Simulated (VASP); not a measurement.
Wanted: the native input for a VASP 6.6.1 run.

| Item | Value |
| --- | --- |
| Task | relaxation of cell and atoms |
| Functional | LDA |
| Potentials or basis | VASP PAW LDA potentials, release 64 (I) |
| Cutoff | 500 eV |
| k mesh | 13 × 13 × 12 |
| Occupations | fermi-dirac, width 0.1 eV |
| Spin | no spin polarisation |
| Target pressure | -0.79 GPa |
| Dipole correction | no |
| Further INCAR settings | ALGO = Normal; EDIFF = 1e-07; IBRION = 2; EDIFFG = -0.005; NSW = 60; ISIF = 3 |

The structure of I lies in POSCAR:

```
I
1.0
    3.4380094994      0.0000000000      0.0000000000
   -1.7190047497      2.9774035650      0.0000000000
    0.0000000000      0.0000000000      3.2317289295
I
1
Direct
    0.0000000000      0.0000000000      0.0000000000
```

One way to write it, as run:

INCAR

```
SYSTEM = I
PREC = Accurate ; ENCUT = 500
EDIFF = 1E-7 ; ISMEAR = -1
SIGMA = 0.1 ; LREAL = .False.
LASPH = .True. ; NELM = 120
ALGO = Normal ; ISIF = 3
LWAVE = .False. ; LCHARG = .False.
IBRION = 2 ; NSW = 60
EDIFFG = -0.005 ; PSTRESS = -7.9
GGA_COMPAT = .False. ; NELMIN = 4
```

KPOINTS

```
Automatic mesh
0
Gamma
  13 13 12
  0 0 0
```

Potentials or basis: VASP PAW LDA potentials, release 64 (I).

Launch:

```console
$ cat potpaw_LDA.64/I/POTCAR > POTCAR
$ mpirun -np 1 vasp_std > vasp.out
```

Results of the run:

| Property | Result |
| --- | --- |
| Relaxed volume | 42.98 Å³/atom |
| Relaxed cell | a = 4.147 Å, b = 4.147 Å, c = 2.885 Å, α = 90.00°, β = 90.00°, γ = 120.00° |
| Space group after relaxing (to 0.1 Å) | P6/mmm (No. 191) |
| Energy change on relaxing (the run minimises the enthalpy) | -160.8 meV/atom |
| Ionic steps | 14 |
| Pressure after relaxing | -0.8 GPa |
| Band gap on the k mesh | zero (an odd number of electrons rules out a gap without spin polarisation) |

Caveat: the cell is relaxed towards a set pressure, so the run minimises the enthalpy, not the energy; the volume moved by over 15 % at a fixed basis, so the end points are rough; spin-orbit coupling is left out, which moves the levels of the heavy elements; an odd number of electrons without spin polarisation forces a metal; a magnetic or distorted state may lie lower.

Wall time 3.1 min on 1 thread of Intel Xeon 8481C, on a shared host, peak memory 0.17 GiB.
